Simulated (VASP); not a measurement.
A run of VASP 6.6.1 is set up as follows.

INCAR

```
PREC = Accurate ; ENCUT = 600
EDIFF = 1E-6 ; ISMEAR = 0
SIGMA = 0.15 ; LREAL = False
LASPH = True ; NELM = 200
ALGO = Normal ; ISIF = 2
LWAVE = False ; LCHARG = False
ISPIN = 2 ; MAGMOM = 5.2 0
LORBIT = 11 ; LMAXMIX = 4
GGA = CA ; NBANDS = 20
GGA_COMPAT = False
```

Contents of KPOINTS:

```
regular mesh
0
Gamma
  9 9 9
```

POSCAR

```
MnO
1.0
    3.1437970000      0.0000000000      0.0000000000
    1.5718985000      2.7226080663      0.0000000000
    1.5718985000      0.9075360221      2.5668995016
Mn O
1 1
Direct
    0.0000000000      0.0000000000      0.0000000000
    0.5000000000      0.5000000000      0.5000000000
```

Potentials or basis: VASP PAW LDA potentials, release 64 (Mn_pv, O).

The run is started by

```bash
$ cat potpaw_LDA.64/Mn_pv/POTCAR potpaw_LDA.64/O/POTCAR > POTCAR
$ mpirun -np 1 vasp_std > vasp.out
```

Estimate the pressure.

-16.7 GPa.

Predict the site moments.

Mn +4.15; O +0.19 μB.

Estimate the net moment.

4.58 μB per cell.

Caveat: the cell stands under tension; a cell with one magnetic atom can't hold antiferromagnetic order, which such compounds often take.

The LDA single point behind this (2 atoms in its input) took 32 s on one MPI rank of Intel Xeon 8481C. The host was shared with other jobs.
